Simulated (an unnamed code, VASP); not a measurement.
# One calculation of Pd, two programs

```
CELL_PARAMETERS angstrom
0.00000 1.93745 1.93745
1.93745 0.00000 1.93745
1.93745 1.93745 0.00000
ATOMIC_POSITIONS crystal
Pd 0.00000 0.00000 0.00000
```

Alike in both runs: functional PBEsol; k mesh 18 × 18 × 18; occupations gaussian, width 0.1 eV; no spin polarisation.

The unnamed code relaxed the structure, and its values are those at the end. VASP's run is a single point on that final structure, the one shown.

```csv
,VASP,unnamed code
version,VASP 6.6.1,unnamed code
potentials or method,"VASP PAW PBE potentials, release 64 (Pd)","scalar-relativistic, plane waves, PAW"
plane-wave cutoff (eV),500,420
valence electrons in the cell,10,18
```

VASP gave:

```
gap on the k mesh at the Fermi level (eV) : none
pressure (GPa)                            : -0.3
```

Question: Which values does the unnamed code return?

Answer: gap on the k mesh at the Fermi level (eV): none; pressure (GPa): 0.0.

VASP's potentials were made for PBE, not for PBEsol. A gap of «none» marks a metal or a gap that the smearing closes. The functional is the same, so the differences come from potentials, cutoffs and numerics. VASP's potentials hold 10 valence electrons a cell and the unnamed code's 18, so a difference there can come from the potentials and not from the codes.

How long it took:

|  | unnamed code | VASP |
| --- | --- | --- |
| wall time | 7.7 s | not given |
| run on | 2 threads | 1 core |
| processor | Intel Xeon Platinum 8259CL (Skylake/Cascade Lake) | Intel Xeon 8259CL |
| launch command | `dft run input.yaml --threads 2 --pin off --max-ram 5120MiB --backend cpu --events-out ev --progress --plain --runs-dir out` | `mpirun -np 1 vasp_std > vasp.out` |

Each run was timed once on a shared host, so it is rough. The unnamed code's time covers its whole relaxation, of 6 steps. The unnamed code was a development build. These times show the scale of the cost.
